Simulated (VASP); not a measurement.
# H15C2NO6: single point with PBE+D3(BJ)

The system is H15C2NO6.

```
O H C N
1.0
     7.02778    0.00000    0.00000
     0.00000    7.02778    0.00000
     0.00000    0.00000    7.02778
O H C N
6 15 2 1
Cartesian
  2.7822 4.2955 3.8484
  5.5397 5.5066 4.2969
  1.4728 1.6192 3.3238
  3.3096 1.6463 5.8865
  0.2550 5.6936 9.3621
  5.0015 2.5885 2.1896
  3.8215 4.5248 3.8556
  2.6076 4.7322 4.7608
  6.1205 5.1429 3.5075
  6.2692 5.5378 5.0655
  0.5671 1.7755 3.7196
  2.0862 2.3503 3.6868
  2.4348 1.5290 5.9371
  3.5571 2.4204 6.2667
  1.0867 5.5905 8.6876
  0.7707 5.1697 9.9852
  5.7418 3.1325 2.4120
  4.3510 2.8495 2.8148
  5.5149 -0.1837 0.8438
  4.3573 0.8592 1.3489
  4.6805 -0.4291 2.3638
  4.6201 -0.1764 1.3473
  3.6569 -0.8958 0.5330
  2.7066 -1.5052 0.2697
```

```json
{"Program": "VASP 6.6.1", "Task": "single point", "Functional": "PBE", "Dispersion": "D3(BJ)", "Potentials or basis": "VASP PAW PBE potentials, release 64 (O, H, C, N)", "Cutoff": "520 eV", "k mesh": "1 × 1 × 1", "Occupations": "fermi-dirac, width 0.05 eV", "Spin": "no spin polarisation"}
```

| Quantity | Value |
| --- | --- |
| Pressure | 0.6 GPa |
| Largest force | 6.382 eV/Å |
| Dispersion energy per atom | -0.028 eV |

Forces in eV/Å, atoms in the order of the input:
```
O    2.496  1.475  1.980
O    3.068 -1.210  0.736
O   -0.081  1.176  0.936
O    4.832 -3.368 -2.456
O    2.981 -0.700 -2.445
O    0.305 -0.799 -1.184
H   -2.444 -0.362 -0.143
H    0.000 -0.885 -1.478
H   -1.393  1.264  1.452
H   -2.308 -0.068 -2.090
H    1.237 -0.120 -0.476
H   -1.259 -0.995 -0.467
H   -5.767 -0.658  0.387
H    1.049  4.078  2.118
H   -2.500  0.746  0.746
H    0.430 -0.355  1.339
H    1.371  0.772  0.042
H   -1.576  0.293  1.199
H    2.705 -0.168 -0.807
H   -0.482  0.914 -0.198
H    0.037 -1.037  1.402
C   -1.863  0.388 -1.682
C   -0.031  0.298  2.150
N   -0.806 -0.681 -1.061
```

Stress tensor (GPa, compression positive):
```
 0.84  0.79 -0.31
 0.79  1.98 -0.69
-0.31 -0.69 -1.02
```

Levels at points of the mesh, in eV from the Fermi level:
```csv
k point,band 29,band 30,band 31,band 32,band 33,band 34,band 35,band 36
"(0.00, 0.00, 0.00)",-2.17,-2.03,-1.86,-1.27,2.74,4.12,5.00,5.33
```

Run time: 25 s on 1 thread of Intel Xeon 8481C, on a shared host, peak memory 0.38 GiB.

Caveat: the k points lie up to 0.89 Å⁻¹ apart, too coarse for converged energies, forces and pressures; the atoms stand as in a frame of molecular dynamics.
